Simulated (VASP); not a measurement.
# SbS5: single point with PBE

SbS5:

```
CELL_PARAMETERS angstrom
0.00000 4.45605 4.45605
4.45605 0.00000 4.45605
4.45605 4.45605 0.00000
ATOMIC_POSITIONS crystal
Sb 0.75000 0.75000 0.75000
S 0.91034 0.91034 0.91034
S 0.91034 0.91034 0.26897
S 0.91034 0.26897 0.91034
S 0.26897 0.91034 0.91034
S 0.25000 0.25000 0.25000
```

The cell was generated, and may not be a known phase.

```
Program                : VASP 6.6.1
Task                   : single point
Functional             : PBE
Potentials or basis    : VASP PAW PBE potentials, release 64 (Sb, S)
Cutoff                 : 520 eV
k mesh                 : 4 × 4 × 4
Occupations            : gaussian, width 0.1 eV
Spin                   : no spin polarisation
Dipole correction      : no
Further INCAR settings : ALGO = Normal; EDIFF = 1e-06; NBANDS = 26
```

The pressure is 7.1 GPa, the largest force is 2.461 eV/Å and the band gap on the k mesh is zero (an odd number of electrons rules out a gap without spin polarisation).

Forces in eV/Å, atoms in the order of the input:
```
Sb   0.000  0.000  0.000
S   -1.421 -1.421 -1.421
S    1.421  1.421 -1.421
S    1.421 -1.421  1.421
S   -1.421  1.421  1.421
S    0.000  0.000  0.000
```

Levels at points of the mesh, in eV from the Fermi level:
```
           k point  band 16  band 17  band 18  band 19  band 20  band 21
(0.00, 0.00, 0.00)     0.41     0.41     0.41     0.67     0.67     0.67
(0.50, 0.00, 0.00)     0.00     0.00     0.16     0.43     0.49     0.49
(0.50, 0.50, 0.00)    -0.40    -0.04    -0.04     0.45     0.45     1.59
```

It took 41 s on 1 thread of AMD EPYC 9R45 96-Core Processor (Zen 5), with other jobs on the host, peak memory 0.28 GiB.

Caveat: the cell stands under pressure; spin-orbit coupling is left out, which moves the levels of the heavy elements; an odd number of electrons without spin polarisation forces a metal; a magnetic or distorted state may lie lower.
